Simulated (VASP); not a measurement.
Write the native input for VASP 6.6.1 that does the following.

```yaml
Task: single point
Functional: PBE
Potentials_or_basis: VASP PAW PBE potentials, release 64 (Ni)
Cutoff: 520 eV
k_mesh: 25 × 25 × 24
Occupations: fermi-dirac, width 0.1 eV
Spin: no spin polarisation
Dipole_correction: no
Further_INCAR_settings: ALGO = Normal; EDIFF = 1e-06; NBANDS = 17
```

The structure of Ni lies in POSCAR:

```
Ni
1.0
   -2.9467681740      2.9471191272      1.2170874305
    2.9471191272     -2.9467681740      1.2170874305
    1.5342682205      1.5342682205     -1.2164446592
Ni
2
Direct
    0.0000238181      0.9999761819      0.0000000000
    0.7499761819      0.2500238181      0.5000000000
```

One way to write it, as run:

INCAR

```
PREC = Accurate
ENCUT = 520
EDIFF = 1E-6
ISMEAR = -1
SIGMA = 0.1
LREAL = False
LASPH = True
NELM = 60
ALGO = Normal
ISIF = 2
LWAVE = False
LCHARG = True
GGA = PE
LELF = True
LVHAR = True
NBANDS = 17
```

KPOINTS

```
regular mesh
0
Gamma
  25 25 24
```

Potentials or basis: VASP PAW PBE potentials, release 64 (Ni).

Launch:

```console
$ cat potpaw_PBE.64/Ni/POTCAR > POTCAR
$ mpirun -np 1 vasp_std > vasp.out
```

Results of the run:

```yaml
Pressure: 0.0 GPa
Band_gap_on_the_k_mesh: zero (bands 10 and 11 overlap by 0.74 eV)
```

Caveat: the run has no spin polarisation.

It took 42 min on 1 thread of Oxide Virtual Turin-like Processor, on a shared host, peak memory 1.2 GiB.
